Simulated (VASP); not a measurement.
# CdTe (F-43m) in VASP: notebook

CdTe is run at these levels: PBE; tasks: single point.

Program: VASP 6.6.1. These are calculated values, not measurements. Logs are shortened: lines on timing, memory, paths and dates and some standing lists are left out, and cuts for length are marked.

**1. The cell of the first run**

The structure is cubic, space group F-43m (No. 216). The conventional cell has a = 6.410 Å, b = 6.410 Å, c = 6.410 Å, α = 90.00°, β = 90.00°, γ = 90.00°. Within 3.7 Å of Cd (site symmetry -43m) lie 4 Te at 2.78 Å. Te (site symmetry -43m) has 4 Cd at 2.78 Å within 3.7 Å.

**2. Single point, PBE**

File INCAR:

```
SYSTEM = CdTe
ALGO = Normal ; EDIFF = 1E-6
ENCUT = 500 ; GGA = PE
GGA_COMPAT = .False. ; ISIF = 2
ISMEAR = 0 ; LASPH = .True.
LCHARG = .True. ; LELF = .True.
LREAL = .False. ; LVHAR = .True.
LWAVE = .False. ; NBANDS = 16
NELM = 120 ; PREC = Accurate
SIGMA = 0.05
```

File KPOINTS:

```
k-points
0
Gamma
  10 10 10
  0 0 0
```

File POSCAR:

```
CdTe
1.0
    0.0000000000      3.2050000000      3.2050000000
    3.2050000000      0.0000000000      3.2050000000
    3.2050000000      3.2050000000      0.0000000000
Cd Te
1 1
Direct
    0.0000000000      0.0000000000      0.0000000000
    0.2500000000      0.2500000000      0.2500000000
```

Potentials or basis: VASP PAW PBE potentials, release 64 (Cd, Te).

Launch:

```
$ cat potpaw_PBE.64/Cd/POTCAR potpaw_PBE.64/Te/POTCAR > POTCAR
$ mpirun -np 1 vasp_std > vasp.out
```

OUTCAR:

```text
SYSTEM = CdTe
   EDIFF = 1E-6
   ENCUT = 500
   GGA = PE
   ISIF = 2
   ISMEAR = 0
   LASPH = .True.
   LREAL = .False.
   NELM = 120
   PREC = Accurate

 ion  position               nearest neighbor table
   1  0.000  0.000  0.000-   2 2.78   2 2.78   2 2.78   2 2.78
   2  0.250  0.250  0.250-   1 2.78   1 2.78   1 2.78   1 2.78

  LATTYP: Found a face centered cubic cell.
 ALAT       =     6.4100000000

  Lattice vectors:

 A1 = (   0.0000000000,   3.2050000000,   3.2050000000)
 A2 = (   3.2050000000,   0.0000000000,   3.2050000000)
 A3 = (   3.2050000000,   3.2050000000,   0.0000000000)

Analysis of symmetry for initial positions (statically):
=====================================================================
 Subroutine PRICEL returns:
 Original cell was already a primitive cell.

 Routine SETGRP: Setting up the symmetry group for a
 face centered cubic supercell.

 Subroutine GETGRP returns: Found 24 space group operations
 (whereof 24 operations were pure point group operations)
 out of a pool of 48 trial point group operations.

The static configuration has the point symmetry T_d .

Analysis of symmetry for dynamics (positions and initial velocities):
=====================================================================
 Subroutine PRICEL returns:
 Original cell was already a primitive cell.

 Routine SETGRP: Setting up the symmetry group for a
 face centered cubic supercell.

 Subroutine GETGRP returns: Found 24 space group operations
 (whereof 24 operations were pure point group operations)
 out of a pool of 48 trial point group operations.

The dynamic configuration has the point symmetry T_d .

 Subroutine INISYM returns: Found 24 space group operations
 (whereof 24 operations are pure point group operations),
 and found     1 'primitive' translations

----------------------------------------------------------------------------------------

                                     Primitive cell

  volume of cell :      65.8437

  direct lattice vectors                    reciprocal lattice vectors
     0.000000000  3.205000000  3.205000000    -0.156006240  0.156006240  0.156006240
     3.205000000  0.000000000  3.205000000     0.156006240 -0.156006240  0.156006240
     3.205000000  3.205000000  0.000000000     0.156006240  0.156006240 -0.156006240

  length of vectors
     4.532554467  4.532554467  4.532554467     0.270210734  0.270210734  0.270210734

  position of ions in fractional coordinates (direct lattice)
     0.000000000  0.000000000  0.000000000
     0.250000000  0.250000000  0.250000000

  ion indices of the primitive-cell ions
   primitive index   ion index
                 1           1
                 2           2

----------------------------------------------------------------------------------------

 KPOINTS: k-points

Automatic generation of k-mesh.
 Grid dimensions read from file:
 generate k-points for:   10   10   10

 Generating k-lattice:

  Cartesian coordinates                     Fractional coordinates (reciprocal lattice)
    -0.015600624  0.015600624  0.015600624     0.100000000  0.000000000  0.000000000
     0.015600624 -0.015600624  0.015600624     0.000000000  0.100000000  0.000000000
     0.015600624  0.015600624 -0.015600624     0.000000000  0.000000000  0.100000000

  Length of vectors
     0.027021073  0.027021073  0.027021073

  Shift w.r.t. Gamma in fractional coordinates (k-lattice)
     0.000000000  0.000000000  0.000000000

 Subroutine IBZKPT returns following result:
 ===========================================

 Found     47 irreducible k-points:

 Following reciprocal coordinates:
            Coordinates               Weight
  0.000000  0.000000  0.000000      1.000000
  0.100000  0.000000  0.000000      8.000000
  0.200000  0.000000  0.000000      8.000000
  0.300000  0.000000  0.000000      8.000000
  0.400000  0.000000  0.000000      8.000000
  0.500000  0.000000  0.000000      4.000000
[... 16 lines left out ...]
  0.300000  0.300000  0.000000      6.000000
  0.400000  0.300000  0.000000     24.000000
 [... further k-points ...]
   k-points           NKPTS =     47   k-points in BZ     NKDIM =     47   number of bands    NBANDS=     16
   number of dos      NEDOS =    301   number of ions     NIONS =      2
   total plane-waves  NPLWV =  46656
   dimension x,y,z NGX =    36 NGY =   36 NGZ =   36
   dimension x,y,z NGXF=    72 NGYF=   72 NGZF=   72
   ions per type =               1   1
   NGX,Y,Z   is equivalent  to a cutoff of  13.20, 13.20, 13.20 a.u.
   NGXF,Y,Z  is equivalent  to a cutoff of  26.41, 26.41, 26.41 a.u.
 SYSTEM =  CdTe
   PREC   = accura    normal or accurate (medium, high low for compatibility)
   ISTART =      0    job   : 0-new  1-cont  2-samecut
   ICHARG =      2    charge: 1-file 2-atom 10-const
   ISPIN  =      1    spin polarized calculation?
   LNONCOLLINEAR =      F non collinear calculations
   LSORBIT =      F    spin-orbit coupling
   LASPH  =      T    aspherical Exc in radial PAW
   ENCUT  =  500.0 eV  36.75 Ry    6.06 a.u.   8.26  8.26  8.26*2*pi/ulx,y,z
   NELM   =    120;   NELMIN=  2; NELMDL= -5     # of ELM steps
   EDIFF  = 0.1E-05   stopping-criterion for ELM
   LREAL  =      F    real-space projection
   EDIFFG = 0.1E-04   stopping-criterion for IOM
   NSW    =      0    number of steps for IOM
   IBRION =     -1    ionic relax: 0-MD 1-quasi-New 2-CG
   NFREE  =      0    steps in history (QN), initial steepest desc. (CG)
   ISIF   =      2    stress and relaxation
   ISYM   =      2    0-nonsym 1-usesym 2-fastsym
   POTIM  = 0.5000    time-step for ionic-motion
   TEBEG  =    0.0;   TEEND  =   0.0 temperature during run
   PSTRESS=    0.0 pullay stress
   NELECT =      18.0000    total number of electrons
   NUPDOWN=      -1.0000    fix difference up-down
   EMIN   =  10.00;   EMAX   =-10.00  energy-range for DOS
   EFERMI =   0.00;   METHOD = LEGACY
   ISMEAR =     0;   SIGMA  =   0.05  broadening in eV -4-tet -1-fermi 0-gaus
   EFERMI_NEDOS =   21; number of points for ismear=-14 and -15
   IALGO  =     38    algorithm
   IMIX   =      4    mixing-type and parameters
     AMIX     =   0.40;   BMIX     =  1.00
     AMIX_MAG =   1.60;   BMIX_MAG =  1.00
  volume/ion in A,a.u.               =      32.92       222.17
  Fermi-wavevector in a.u.,A,eV,Ry     =   1.062497  2.007828 15.359610  1.128899
  Thomas-Fermi vector in A             =   2.197950
   LORBIT       =      0    0 simple, 1 ext, 2 COOP (PROOUT), +10 PAW based schemes
   GGA     = PE    functional components
   LHFCALC =     F    Hartree Fock is set to
   AEXX    =    0.0000 exact exchange contribution
   IVDW    =     0    specifies the selected vdW correction
   LEPSILON=     F    determine dielectric tensor
   LRPA    =     F    only Hartree local field effects (RPA)
 non-spin polarized calculation
 Gauss-broadening in eV      SIGMA  =   0.05
  energy-cutoff  :      500.00
  volume of cell :       65.84
 maximum number of plane-waves:      1695
 NGX is ok and might be reduce to    36

 number of electron      17.9999995 magnetization

 Free energy of the ion-electron system (eV)
  ---------------------------------------------------
  ext. energy  EPLUGINS =         0.00000000
  ---------------------------------------------------
  free energy    TOTEN  =        -4.72748664 eV

  energy without entropy =       -4.72748664  energy(sigma->0) =       -4.72748664

 E-fermi :   2.8657     XC(G=0):  -8.7328

 val. band max:        2.6533732245   @ k =   0.0000   0.0000   0.0000
 cond. band min:       3.5271441852   @ k =   0.0000   0.0000   0.0000
 fundamental gap:      0.8737709608
 Fermi energy:         2.8656869444

 k-point     1 :       0.0000    0.0000    0.0000
  band No.  band energies     occupation
      1      -8.7155      2.00000
      2      -5.7516      2.00000
      3      -5.7516      2.00000
      4      -5.7516      2.00000
      5      -5.4656      2.00000
      6      -5.4656      2.00000
[... 8 lines left out ...]
     15      12.0690      0.00000
     16      12.0690      0.00000

 k-point     2 :       0.1000    0.0000    0.0000
  band No.  band energies     occupation
      1      -8.6745      2.00000
      2      -5.7436      2.00000
      3      -5.7436      2.00000
      4      -5.7220      2.00000
      5      -5.4663      2.00000
      6      -5.4663      2.00000
[... 8 lines left out ...]
     15      11.4703      0.00000
     16      11.4703      0.00000

 k-point     3 :       0.2000    0.0000    0.0000
  band No.  band energies     occupation
      1      -8.5668      2.00000
      2      -5.7237      2.00000
      3      -5.7237      2.00000
      4      -5.6236      2.00000
      5      -5.4670      2.00000
      6      -5.4670      2.00000
[... 8 lines left out ...]
     15      11.0785      0.00000
     16      11.1207      0.00000

 k-point     4 :       0.3000    0.0000    0.0000
  band No.  band energies     occupation
      1      -8.4336      2.00000
      2      -5.7019      2.00000
      3      -5.7019      2.00000
      4      -5.4644      2.00000
      5      -5.4644      2.00000
      6      -5.4418      2.00000
[... 8 lines left out ...]
     15      11.3402      0.00000
     16      11.3402      0.00000

 k-point     5 :       0.4000    0.0000    0.0000
  band No.  band energies     occupation
      1      -8.3274      2.00000
      2      -5.6871      2.00000
      3      -5.6871      2.00000
      4      -5.4588      2.00000
      5      -5.4588      2.00000
      6      -5.2102      2.00000
[... 8 lines left out ...]
     15      12.2099      0.00000
     16      12.2099      0.00000

 k-point     6 :       0.5000    0.0000    0.0000
  band No.  band energies     occupation
      1      -8.2876      2.00000
      2      -5.6822      2.00000
      3      -5.6822      2.00000
      4      -5.4558      2.00000
      5      -5.4558      2.00000
      6      -5.0860      2.00000
[... 8 lines left out ...]
     15      13.0436      0.00000
     16      13.0436      0.00000

 k-point     7 :       0.1000    0.1000    0.0000
  band No.  band energies     occupation
      1      -8.6609      2.00000
      2      -5.7361      2.00000
      3      -5.7361      2.00000
      4      -5.7220      2.00000
      5      -5.4706      2.00000
      6      -5.4624      2.00000
[... 8 lines left out ...]
     15      11.0065      0.00000
     16      12.1558      0.00000

 k-point     8 :       0.2000    0.1000    0.0000
  band No.  band energies     occupation
      1      -8.5755      2.00000
      2      -5.7219      2.00000
      3      -5.7159      2.00000
      4      -5.6505      2.00000
      5      -5.4731      2.00000
      6      -5.4598      2.00000
[... 8 lines left out ...]
     15      11.7164      0.00000
     16      11.8549      0.00000

 k-point     9 :       0.3000    0.1000    0.0000
  band No.  band energies     occupation
      1      -8.4511      2.00000
      2      -5.7029      2.00000
      3      -5.6927      2.00000
      4      -5.5183      2.00000
      5      -5.4568      2.00000
      6      -5.4491      2.00000
[... 8 lines left out ...]
     15      11.6673      0.00000
     16      11.9187      0.00000
[... 172 lines left out ...]
 k-point    19 :       0.5000    0.2000    0.0000
  band No.  band energies     occupation
      1      -8.2435      2.00000
      2      -5.6598      2.00000
      3      -5.6422      2.00000
      4      -5.4949      2.00000
      5      -5.4511      2.00000
      6      -5.0500      2.00000
[... 8 lines left out ...]
     15      13.0731      0.00000
     16      13.1759      0.00000

 k-point    20 :      -0.4000    0.2000    0.0000
  band No.  band energies     occupation
      1      -8.2356      2.00000
      2      -5.6595      2.00000
      3      -5.6480      2.00000
      4      -5.4781      2.00000
      5      -5.4616      2.00000
      6      -5.0092      2.00000
[... 8 lines left out ...]
     15      11.9286      0.00000
     16      12.9172      0.00000

 k-point    21 :      -0.3000    0.2000    0.0000
  band No.  band energies     occupation
      1      -8.2903      2.00000
      2      -5.6656      2.00000
      3      -5.6645      2.00000
      4      -5.4729      2.00000
      5      -5.4724      2.00000
      6      -5.1689      2.00000
[... 8 lines left out ...]
     15      12.1649      0.00000
     16      13.3450      0.00000

 k-point    22 :      -0.2000    0.2000    0.0000
  band No.  band energies     occupation
      1      -8.3891      2.00000
      2      -5.6909      2.00000
      3      -5.6781      2.00000
      4      -5.4835      2.00000
      5      -5.4773      2.00000
      6      -5.3684      2.00000
[... 8 lines left out ...]
     15      12.3287      0.00000
     16      13.0135      0.00000

 k-point    23 :       0.3000    0.3000    0.0000
  band No.  band energies     occupation
      1      -8.3437      2.00000
      2      -5.6382      2.00000
      3      -5.6382      2.00000
      4      -5.5702      2.00000
      5      -5.4437      2.00000
      6      -5.3494      2.00000
[... 8 lines left out ...]
     15      12.8134      0.00000
     16      14.3207      0.00000

 k-point    24 :       0.4000    0.3000    0.0000
  band No.  band energies     occupation
      1      -8.2620      2.00000
      2      -5.6264      2.00000
      3      -5.6156      2.00000
      4      -5.5548      2.00000
      5      -5.4407      2.00000
      6      -5.1939      2.00000
[... 8 lines left out ...]
     15      13.2337      0.00000
     16      14.4924      0.00000

 [... further k-points ...]

------------------------ aborting loop because EDIFF is reached ----------------------------------------

  FORCE on cell =-STRESS in cart. coord.  units (eV):
  Direction    XX          YY          ZZ          XY          YZ          ZX
  --------------------------------------------------------------------------------------
  -------------------------------------------------------------------------------------
  Total        1.8044441      1.8044441      1.8044441      0.0000000      0.0000000      0.0000000
  in kB       43.9076216     43.9076216     43.9076216      0.0000000      0.0000000      0.0000000
  external PRESSURE =      43.9076216 kB  Pullay stress =       0.0000000 kB

 VOLUME and BASIS-vectors are now :
 -----------------------------------------------------------------------------
  energy-cutoff  :      500.00
  volume of cell :       65.84
      direct lattice vectors                 reciprocal lattice vectors
     0.000000000  3.205000000  3.205000000    -0.156006240  0.156006240  0.156006240
     3.205000000  0.000000000  3.205000000     0.156006240 -0.156006240  0.156006240
     3.205000000  3.205000000  0.000000000     0.156006240  0.156006240 -0.156006240

 POSITION                                       TOTAL-FORCE (eV/Angst)
 -----------------------------------------------------------------------------------
      0.00000      0.00000      0.00000         0.000000     -0.000000      0.000000
      1.60250      1.60250      1.60250        -0.000000      0.000000     -0.000000
 -----------------------------------------------------------------------------------
    total drift:                                0.000000      0.000000      0.000000

  FREE ENERGIE OF THE ION-ELECTRON SYSTEM (eV)
  ---------------------------------------------------
  free  energy   TOTEN  =        -4.7274866385 eV

  energy  without entropy=       -4.7274866385  energy(sigma->0) =       -4.72748664
```

Wall time 27 s (1 thread of Intel Xeon Platinum 8375C at 2.90GHz (Ice Lake), shared host); peak memory 0.23 GiB.

Results:

- Free energy: -4.7275 eV
- Pressure: 4.4 GPa
- Band gap on the k mesh: 0.87 eV

Caveat: the cell stands under pressure; spin-orbit coupling is left out, which moves the levels of the heavy elements. PBE gaps usually lie below the measured ones, often by a third to a half.

**3. Single point, PBE (33.85 Å³/atom)**

This run uses another cell than the first one, of 33.85 Å³/atom.

File INCAR:

```
PREC = Accurate ; ENCUT = 500
EDIFF = 1E-6 ; ISMEAR = 0
SIGMA = 0.05 ; LREAL = False
LASPH = True ; NELM = 120
ALGO = Normal ; ISIF = 2
LWAVE = False ; LCHARG = False
GGA = PE ; NBANDS = 16
GGA_COMPAT = False
```

File KPOINTS:

```
Automatic mesh
0
Gamma
  10 10 10
```

File POSCAR:

```
CdTe
1.0
    0.0000000000      3.2348979769      3.2348979769
    3.2348979769      0.0000000000      3.2348979769
    3.2348979769      3.2348979769      0.0000000000
Cd Te
1 1
Direct
    0.0000000000      0.0000000000      0.0000000000
    0.2500000000      0.2500000000      0.2500000000
```

Potentials or basis: VASP PAW PBE potentials, release 64 (Cd, Te).

Launch:

```
$ cat potpaw_PBE.64/Cd/POTCAR potpaw_PBE.64/Te/POTCAR > POTCAR
$ mpirun -np 1 vasp_std > vasp.out
```

It took 25 s on 1 thread of Intel Xeon Platinum 8375C at 2.90GHz (Ice Lake), shared host; peak memory 0.23 GiB.

It converged, with:

```yaml
Free_energy: -4.7699 eV
Pressure: 3.0 GPa
Band_gap_on_the_k_mesh: 0.79 eV
```

Levels at points of the mesh, in eV from the valence-band top:
```csv
k point,band 6,band 7,band 8,band 9,band 10,band 11,band 12,band 13
"(0.00, 0.00, 0.00)",-8.04,0.00,0.00,0.00,0.79,4.60,4.60,4.60
"(0.50, 0.00, 0.00)",-7.68,-4.45,-0.78,-0.78,1.83,5.19,5.19,7.09
"(0.50, 0.50, 0.00)",-7.54,-4.33,-1.88,-1.88,2.60,2.67,8.87,9.16
```

Caveat: semilocal functionals underestimate gaps, and a narrow one can read as zero; spin-orbit coupling is left out, which moves the levels of the heavy elements.
